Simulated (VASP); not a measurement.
# Cs (Im-3m) in VASP: a series of runs, part 2 of 2

VASP 6.6.1. Earlier steps stand in the parts before.

## 3. Single point, r2SCAN

POSCAR reads:

```
Cs
1.0
   -3.1348857123      3.1348857123      3.1348857123
    3.1348857123     -3.1348857123      3.1348857123
    3.1348857123      3.1348857123     -3.1348857123
Cs
1
Direct
    0.0000000000      0.0000000000      0.0000000000
```

INCAR.step1 reads:

```
SYSTEM = Cs
ALGO = Normal
EDIFF = 1E-4
ENCUT = 520
GGA = PE
ISMEAR = 0
LASPH = .True.
LCHARG = .False.
LREAL = .False.
LWAVE = .True.
NBANDS = 10
NELM = 80
PREC = Accurate
SIGMA = 0.03
```

INCAR.step2 reads:

```
SYSTEM = Cs
ALGO = Normal
EDIFF = 1E-7
ENCUT = 520
ISIF = 2
ISMEAR = 0
ISTART = 1
LASPH = .True.
LCHARG = .False.
LMIXTAU = .True.
LREAL = .False.
LWAVE = .False.
METAGGA = R2SCAN
NBANDS = 10
NELM = 80
PREC = Accurate
SIGMA = 0.03
```

KPOINTS reads:

```
k-points
0
Gamma
  7 7 7
  0 0 0
```

Potentials or basis: VASP PAW PBE potentials, release 64 (Cs_sv).

On the command line:

```bash
> cat potpaw_PBE.64/Cs_sv/POTCAR > POTCAR
> cp INCAR.step1 INCAR
> mpirun -np 1 vasp_std > vasp.out
> cp INCAR.step2 INCAR
> mpirun -np 1 vasp_std > vasp.out
```

It took 52 s on 1 thread of Intel Xeon 8481C, shared host; peak memory 0.27 GiB.

Results (log left out):

```yaml
Free_energy: -25.0213 eV
Pressure: 0.0 GPa
Band_gap_on_the_k_mesh: zero (an odd number of electrons rules out a gap without spin polarisation)
```

Levels at points of the mesh, in eV from the Fermi level:
| k point | band 3 | band 4 | band 5 | band 6 | band 7 | band 8 |
| --- | --- | --- | --- | --- | --- | --- |
| (0.00, 0.00, 0.00) | -11.19 | -11.19 | -1.70 | 2.79 | 2.79 | 2.79 |

Caveat: the PAW data sets were made with another functional, which shifts forces and pressure a little; spin-orbit coupling is left out, which moves the levels of the heavy elements.

## 4. Single point, r2SCAN

POSCAR is that of step 3.

INCAR.step1 reads:

```
SYSTEM = Cs
PREC     = Accurate       ! precision mode
ENCUT    = 520            ! plane-wave cutoff, eV
ISMEAR   = 0              ! smearing method
SIGMA    = 0.2            ! smearing width, eV
LREAL    = .FALSE.        ! projectors in reciprocal space
LASPH    = .TRUE.         ! aspherical terms in the spheres
NELM     = 60             ! most SCF steps
NBANDS   = 10             ! bands
GGA      = PE             ! functional
ALGO     = Normal         ! electronic algorithm
EDIFF    = 1E-4           ! SCF threshold, eV
LWAVE    = .TRUE.         ! write WAVECAR
LCHARG   = .FALSE.        ! write CHGCAR
```

INCAR.step2 reads:

```
SYSTEM = Cs
PREC     = Accurate       ! precision mode
ENCUT    = 520            ! plane-wave cutoff, eV
EDIFF    = 1E-6           ! SCF threshold, eV
ISMEAR   = 0              ! smearing method
SIGMA    = 0.2            ! smearing width, eV
LREAL    = .FALSE.        ! projectors in reciprocal space
LASPH    = .TRUE.         ! aspherical terms in the spheres
NELM     = 60             ! most SCF steps
ALGO     = Normal         ! electronic algorithm
ISIF     = 2              ! what is computed and relaxed
LWAVE    = .FALSE.        ! write WAVECAR
LCHARG   = .FALSE.        ! write CHGCAR
METAGGA  = R2SCAN         ! meta-GGA
LMIXTAU  = .TRUE.       
NBANDS   = 10             ! bands
ISTART   = 1
```

KPOINTS reads:

```
Automatic mesh
0
G
  7 7 7
  0 0 0
```

Potentials or basis: VASP PAW PBE potentials, release 64 (Cs_sv).

On the command line:

```bash
> cat potpaw_PBE.64/Cs_sv/POTCAR > POTCAR
> cp INCAR.step1 INCAR
> mpirun -np 1 vasp_std > vasp.out
> cp INCAR.step2 INCAR
> mpirun -np 1 vasp_std > vasp.out
```

OUTCAR:

```text
SYSTEM = Cs
   PREC = Accurate
   ENCUT = 520
   EDIFF = 1E-6
   ISMEAR = 0
   LREAL = .FALSE.
   LASPH = .TRUE.
   NELM = 60
   ISIF = 2
   METAGGA = R2SCAN
   ISTART = 1

 ion  position               nearest neighbor table
   1  0.000  0.000  0.000-

  LATTYP: Found a body centered cubic cell.
 ALAT       =     6.2697714246

  Lattice vectors:

 A1 = (  -3.1348857123,   3.1348857123,   3.1348857123)
 A2 = (   3.1348857123,  -3.1348857123,   3.1348857123)
[... 433 lines left out ...]
      9       3.2893      0.00000
     10       4.8563      0.00000

------------------------ aborting loop because EDIFF is reached ----------------------------------------

  FORCE on cell =-STRESS in cart. coord.  units (eV):
  Direction    XX          YY          ZZ          XY          YZ          ZX
  --------------------------------------------------------------------------------------
  -------------------------------------------------------------------------------------
  Total       -0.0053845     -0.0053845     -0.0053845      0.0000000     -0.0000000      0.0000000
  in kB       -0.0700052     -0.0700052     -0.0700052      0.0000000     -0.0000000      0.0000000
  external PRESSURE =      -0.0700052 kB  Pullay stress =       0.0000000 kB

 VOLUME and BASIS-vectors are now :
 -----------------------------------------------------------------------------
  energy-cutoff  :      520.00
  volume of cell :      123.23
      direct lattice vectors                 reciprocal lattice vectors
    -3.134885712  3.134885712  3.134885712     0.000000000  0.159495448  0.159495448
     3.134885712 -3.134885712  3.134885712     0.159495448  0.000000000  0.159495448
     3.134885712  3.134885712 -3.134885712     0.159495448  0.159495448  0.000000000

 POSITION                                       TOTAL-FORCE (eV/Angst)
 -----------------------------------------------------------------------------------
      0.00000      0.00000      0.00000         0.000000      0.000000      0.000000
 -----------------------------------------------------------------------------------
    total drift:                                0.000000     -0.000000     -0.000000

  FREE ENERGIE OF THE ION-ELECTRON SYSTEM (eV)
  ---------------------------------------------------
  free  energy   TOTEN  =       -25.0328147461 eV

  energy  without entropy=      -25.0116029496  energy(sigma->0) =      -25.02220885
```

OUTCAR.step1:

```text
SYSTEM = Cs
   PREC = Accurate
   ENCUT = 520
   ISMEAR = 0
   LREAL = .FALSE.
   LASPH = .TRUE.
   NELM = 60
[... 469 lines left out ...]
 -----------------------------------------------------------------------------------
      0.00000      0.00000      0.00000         0.000000      0.000000      0.000000
 -----------------------------------------------------------------------------------
    total drift:                               -0.000000      0.000000     -0.000000

  FREE ENERGIE OF THE ION-ELECTRON SYSTEM (eV)
  ---------------------------------------------------
  free  energy   TOTEN  =        -0.8630896801 eV

  energy  without entropy=       -0.8395306200  energy(sigma->0) =       -0.85131015
```

OSZICAR.step1:

```text
N       E                     dE             d eps       ncg     rms          rms(c)
DAV:   1     0.562573555539E+02    0.56257E+02   -0.29141E+03   400   0.626E+02
DAV:   2     0.451204724138E+01   -0.51745E+02   -0.50722E+02   550   0.104E+02
DAV:   3    -0.786437579887E+00   -0.52985E+01   -0.52944E+01   460   0.411E+01
DAV:   4    -0.860529636558E+00   -0.74092E-01   -0.74081E-01   494   0.581E+00
DAV:   5    -0.860941992269E+00   -0.41236E-03   -0.41234E-03   570   0.408E-01    0.130E-01
DAV:   6    -0.861789925635E+00   -0.84793E-03   -0.12701E-03   484   0.172E-01    0.913E-02
DAV:   7    -0.863008154896E+00   -0.12182E-02   -0.36655E-03   438   0.301E-01    0.347E-02
DAV:   8    -0.863089680077E+00   -0.81525E-04   -0.12429E-04   440   0.680E-02
   1 F= -.86308968E+00 E0= -.85131015E+00  d E =-.235591E-01
```

Run time: 92 s. Hardware: 1 thread of Intel Xeon 8481C, shared host; peak memory 0.26 GiB.

Results:

```
Free energy            : -25.0328 eV
Pressure               : 0.0 GPa
Band gap on the k mesh : zero (an odd number of electrons rules out a gap without spin polarisation)
```

Caveat: the PAW data sets were made with another functional, which shifts forces and pressure a little; spin-orbit coupling is left out, which moves the levels of the heavy elements.

## 5. The runs side by side

| smearing | gap on the mesh (eV) | pressure (GPa) |
| --- | --- | --- |
| gaussian 0.1 eV | none | 0.0 |
| gaussian 0.03 eV | none | 0.0 |
| gaussian 0.2 eV | none | 0.0 |

Alike in all rows: task single point; level r2SCAN; potentials or basis VASP PAW PBE potentials, release 64 (Cs_sv); no spin polarisation; cell as given; k mesh 7 × 7 × 7; cutoff (eV) 520.

Caveats: the PAW data sets were made with another functional, which shifts forces and pressure a little; spin-orbit coupling is left out, which moves the levels of the heavy elements.

Absolute energies hang on the potentials; compare differences alone.
